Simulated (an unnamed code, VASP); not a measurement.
Two plane-wave programs on Ga2Te3O

```
CELL_PARAMETERS angstrom
6.19977 0.00000 0.00000
-3.09988 5.36916 0.00000
0.00000 0.00000 5.17758
ATOMIC_POSITIONS crystal
Ga 0.33333 0.66667 0.00000
Ga 0.66667 0.33333 0.00000
Te 0.50000 0.00000 0.00000
Te 0.00000 0.50000 0.00000
Te 0.50000 0.50000 0.00000
O 0.00000 0.00000 0.00000
```

Alike in both runs: task relaxation of cell and atoms; functional PBE; k mesh 3 × 3 × 4; occupations gaussian, width 0.1 eV; no spin polarisation.

```csv
,VASP,unnamed code
version,VASP 6.6.1,unnamed code
potentials or method,"VASP PAW PBE potentials, release 64 (Ga_d, Te, O), cutoff 600 eV","scalar-relativistic, plane waves, PAW"
valence electrons in the cell,50,80
```

|  | VASP | unnamed code | unnamed code less VASP |
| --- | --- | --- | --- |
| gap on the k mesh at the Fermi level, each at its own relaxed structure (eV) | none | none | - |
| relaxed volume (Å³/atom) | 36.13 | 38.26 | +2.123 |
| relaxed length of the cell vector where the two differ most in proportion (Å) | 8.948 | 9.219 | +0.2703 |

A gap of «none» marks a metal or a gap that the smearing closes. One of these differences is far larger than is usual between the two programs; its cause wasn't traced. VASP's potentials hold 50 valence electrons a cell and the unnamed code's 80, so a difference there can come from the potentials and not from the codes.

The k mesh is coarse, so the values compare programs but aren't converged. Spin-orbit coupling is off throughout. Noted on VASP's run: the volume moved by over 15 %.

Time and hardware:

- unnamed code: 7.4 min of wall time on 1 thread of an AMD EPYC (Zen 3), started by `dft run input.yaml --threads 1 --pin off --max-ram 2560MiB --backend cpu --events-out ev --progress --plain --runs-dir out`.

Each run was timed once on a shared host, so it is rough. The unnamed code's time covers its whole relaxation, of 25 steps. The unnamed code was a development build. These times show the scale of the cost.
